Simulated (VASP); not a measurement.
# As (R-3m) in VASP: settings compared, part 2 of 3

VASP 6.6.1. Earlier steps stand in the parts before.

### 4 Single point, PBE

INCAR reads:

```
SYSTEM = As
PREC = Accurate
ENCUT = 600
EDIFF = 1E-6
ISMEAR = 0
SIGMA = 0.027000000000000003
LREAL = .FALSE.
LASPH = .TRUE.
NELM = 120
ALGO = Normal
ISIF = 2
LWAVE = .FALSE.
LCHARG = .TRUE.
GGA = PE
LELF = .TRUE.
LVHAR = .TRUE.
NBANDS = 22
GGA_COMPAT = .FALSE.
```

KPOINTS reads:

```
Automatic mesh
0
G
  9 9 9
  0 0 0
```

POSCAR reads:

```
As
1.0
    1.8807968987      1.0858785957      3.5140619945
   -1.8807968987      1.0858785957      3.5140619945
    0.0000000000     -2.1717571915      3.5140619945
As
2
Direct
    0.2260000000      0.2260000000      0.2260000000
    0.7740000000      0.7740000000      0.7740000000
```

Started as:

```
$ cat potpaw_PBE.64/As_d/POTCAR > POTCAR
$ mpirun -np 1 vasp_std > vasp.out
```

It took 80 s on 1 thread of Intel Xeon Platinum 8259CL at 2.50GHz (Skylake/Cascade Lake), shared host; peak memory 0.24 GiB.

The run converged. Its results:

| Quantity | Value |
| --- | --- |
| Free energy | -9.3406 eV |
| Pressure | 3.8 GPa |
| Largest force | 0.445 eV/Å |
| Band gap on the k mesh | zero (band 15 reaches 3.83 eV, above the bottom of band 16 at 3.73 eV) |

Forces on the atoms (eV/Å):
```
As   0.000  0.000  0.445
As   0.000  0.000 -0.445
```

Stress tensor (GPa, compression positive):
```
3.91 0.00 0.00
0.00 3.91 0.00
0.00 0.00 3.43
```

Levels at points of the mesh, in eV from the Fermi level:
| k point | band 11 | band 12 | band 13 | band 14 | band 15 | band 16 | band 17 | band 18 | band 19 | band 20 |
| --- | --- | --- | --- | --- | --- | --- | --- | --- | --- | --- |
| (0.00, 0.00, 0.00) | -15.06 | -5.79 | -2.47 | -2.04 | -2.04 | 1.60 | 2.91 | 2.91 | 6.93 | 6.93 |

### 5 Single point, revPBE+D3(BJ)

This run uses another cell than the first one, of 20.13 Å³/atom, 0.935 times its volume.

INCAR reads:

```
SYSTEM = As
  PREC = Accurate
  ENCUT = 600
  EDIFF = 1E-6
  ISMEAR = -1
  SIGMA = 0.05
  LREAL = .FALSE.
  LASPH = .TRUE.
  NELM = 120
  ALGO = Normal
  ISIF = 2
  LWAVE = .FALSE.
  LCHARG = .FALSE.
  GGA = RE
  IVDW = 12
  NBANDS = 22
  GGA_COMPAT = .FALSE.
```

KPOINTS is that of step 4.

POSCAR reads:

```
As
1.0
    1.8802695461      1.0855741285      3.2879958871
   -1.8802695461      1.0855741285      3.2879958871
    0.0000000000     -2.1711482571      3.2879958871
As
2
Direct
    0.2319239186      0.2319239186      0.2319239186
    0.7680760814      0.7680760814      0.7680760814
```

Potentials or basis: VASP PAW PBE potentials, release 64 (As_d).

Started as:

```
$ cat potpaw_PBE.64/As_d/POTCAR > POTCAR
$ mpirun -np 1 vasp_std > vasp.out
```

OUTCAR:

```text
SYSTEM = As
   PREC = Accurate
   ENCUT = 600
   EDIFF = 1E-6
   ISMEAR = -1
   LREAL = .FALSE.
   LASPH = .TRUE.
   NELM = 120
   ISIF = 2
   GGA = RE
   IVDW = 12
 IVDW          = 12

 ion  position               nearest neighbor table
   1  0.232  0.232  0.232-   2 2.52   2 2.52   2 2.52
   2  0.768  0.768  0.768-   1 2.52   1 2.52   1 2.52

  LATTYP: Found a trigonal (rhomboedric) cell.
 ALAT       =     3.9401524981
 COS(alpha) =     0.5445463804

  Lattice vectors:

 A1 = (   1.8802695461,   1.0855741285,   3.2879958871)
 A2 = (  -1.8802695461,   1.0855741285,   3.2879958871)
 A3 = (   0.0000000000,  -2.1711482571,   3.2879958871)

Analysis of symmetry for initial positions (statically):
=====================================================================
 Subroutine PRICEL returns:
 Original cell was already a primitive cell.

 Routine SETGRP: Setting up the symmetry group for a
 trigonal (rhombohedral) supercell.

 Subroutine GETGRP returns: Found 12 space group operations
 (whereof 12 operations were pure point group operations)
 out of a pool of 12 trial point group operations.

The static configuration has the point symmetry D_3d.

Analysis of symmetry for dynamics (positions and initial velocities):
=====================================================================
 Subroutine PRICEL returns:
 Original cell was already a primitive cell.

 Routine SETGRP: Setting up the symmetry group for a
 trigonal (rhombohedral) supercell.

 Subroutine GETGRP returns: Found 12 space group operations
 (whereof 12 operations were pure point group operations)
 out of a pool of 12 trial point group operations.

The dynamic configuration has the point symmetry D_3d.

 Subroutine INISYM returns: Found 12 space group operations
 (whereof 12 operations are pure point group operations),
[... 108 lines left out ...]
   NUPDOWN=      -1.0000    fix difference up-down
   EMIN   =  10.00;   EMAX   =-10.00  energy-range for DOS
   EFERMI =   0.00;   METHOD = LEGACY
   ISMEAR =    -1;   SIGMA  =   0.05  broadening in eV -4-tet -1-fermi 0-gaus
   EFERMI_NEDOS =   21; number of points for ismear=-14 and -15
   IALGO  =     38    algorithm
   IMIX   =      4    mixing-type and parameters
     AMIX     =   0.40;   BMIX     =  1.00
     AMIX_MAG =   1.60;   BMIX_MAG =  1.00
  volume/ion in A,a.u.               =      20.13       135.87
  Fermi-wavevector in a.u.,A,eV,Ry     =   1.484093  2.804530 29.967281  2.202533
  Thomas-Fermi vector in A             =   2.597673
   LORBIT       =      0    0 simple, 1 ext, 2 COOP (PROOUT), +10 PAW based schemes
   GGA     = RE    functional components
   LHFCALC =     F    Hartree Fock is set to
   AEXX    =    0.0000 exact exchange contribution
   IVDW    =    12    specifies the selected vdW correction
   LEPSILON=     F    determine dielectric tensor
   LRPA    =     F    only Hartree local field effects (RPA)
 non-spin polarized calculation
  energy-cutoff  :      600.00
  volume of cell :       40.27
 maximum number of plane-waves:      1370
   NGX = 15   NGY = 15   NGZ = 15

 number of electron      29.9999991 magnetization

 Free energy of the ion-electron system (eV)
  ---------------------------------------------------
  ext. energy  EPLUGINS =         0.00000000
  ---------------------------------------------------
  free energy    TOTEN  =        -8.61688476 eV

  energy without entropy =       -8.61532596  energy(sigma->0) =       -8.61610536

 E-fermi :   4.4921     XC(G=0): -10.9529

 val. band max:        4.4920357445   @ k =   0.4444   0.0000  -0.0000
 cond. band min:       4.7172515444   @ k =   0.4444   0.4444   0.4444
 fundamental gap:      0.2252157999
 Fermi energy:         4.4921284574

 k-point     1 :       0.0000    0.0000    0.0000
  band No.  band energies     occupation
      1     -31.9439      2.00000
      2     -31.9439      2.00000
      3     -31.8961      2.00000
      4     -31.8961      2.00000
      5     -31.8697      2.00000
      6     -31.8263      2.00000
[... 589 lines left out ...]
     21      16.9080      0.00000
     22      18.5407      0.00000

 [... further k-points ...]

------------------------ aborting loop because EDIFF is reached ----------------------------------------

 Edisp (eV)   -1.75424

 E8    (eV) :    -1.2155

  FORCE on cell =-STRESS in cart. coord.  units (eV):
  Direction    XX          YY          ZZ          XY          YZ          ZX
  --------------------------------------------------------------------------------------
  -------------------------------------------------------------------------------------
  Total       0.02945     0.02945     0.02406     0.00000    -0.00000     0.00000
  in kB       1.17175     1.17175     0.95747     0.00000    -0.00000     0.00000
  external pressure =        1.10 kB  Pullay stress =        0.00 kB

 VOLUME and BASIS-vectors are now :
 -----------------------------------------------------------------------------
  energy-cutoff  :      600.00
  volume of cell :       40.27
      direct lattice vectors                 reciprocal lattice vectors
     1.880269546  1.085574129  3.287995887     0.265919320  0.153528591  0.101378878
    -1.880269546  1.085574129  3.287995887    -0.265919320  0.153528591  0.101378878
     0.000000000 -2.171148257  3.287995887     0.000000000 -0.307057183  0.101378878

 POSITION                                       TOTAL-FORCE (eV/Angst)
 -----------------------------------------------------------------------------------
      0.00000     -0.00000      2.28769         0.000000     -0.000000      0.002484
      0.00000     -0.00000      7.57629         0.000000      0.000000     -0.002484
 -----------------------------------------------------------------------------------
    total drift:                                0.000000     -0.000000      0.000000

  FREE ENERGIE OF THE ION-ELECTRON SYSTEM (eV)
  ---------------------------------------------------
  free  energy   TOTEN  =       -10.3711282066 eV

  energy  without entropy=      -10.3695694071  energy(sigma->0) =      -10.37034881
```

stdout:

```text
POSCAR found type information on POSCAR As
 POSCAR found :  1 types and       2 ions
 scaLAPACK will be used
 -----------------------------------------------------------------------------
|                                                                             |
|                                                                             |
|     You enforced a specific xc type in the INCAR file but a different       |
|     I HOPE YOU KNOW WHAT YOU ARE DOING!                                     |
|                                                                             |
 -----------------------------------------------------------------------------

 LDA part: xc-table for (Slater+PW92), standard interpolation
 POSCAR, INCAR and KPOINTS ok, starting setup
 FFT: planning ... GRIDC
 FFT: planning ... GRID_SOFT
 FFT: planning ... GRID
 WAVECAR not read
 entering main loop
```

Wall time 1.9 min (1 thread of Intel Xeon Platinum 8375C at 2.90GHz (Ice Lake), shared host); peak memory 0.23 GiB.

Results:

| Quantity | Value |
| --- | --- |
| Free energy | -10.3711 eV |
| Pressure | 0.1 GPa |
| Dispersion energy per atom | -0.877 eV |

Forces in eV/Å, atoms in the order of the input:
```
As   0.000  0.000  0.002
As   0.000  0.000 -0.002
```

Caveat: the PAW data sets were made with another functional, which shifts forces and pressure a little; pairwise dispersion overbinds metals, which lowers pressure and volume.

(Continued in part 3 of 3.)
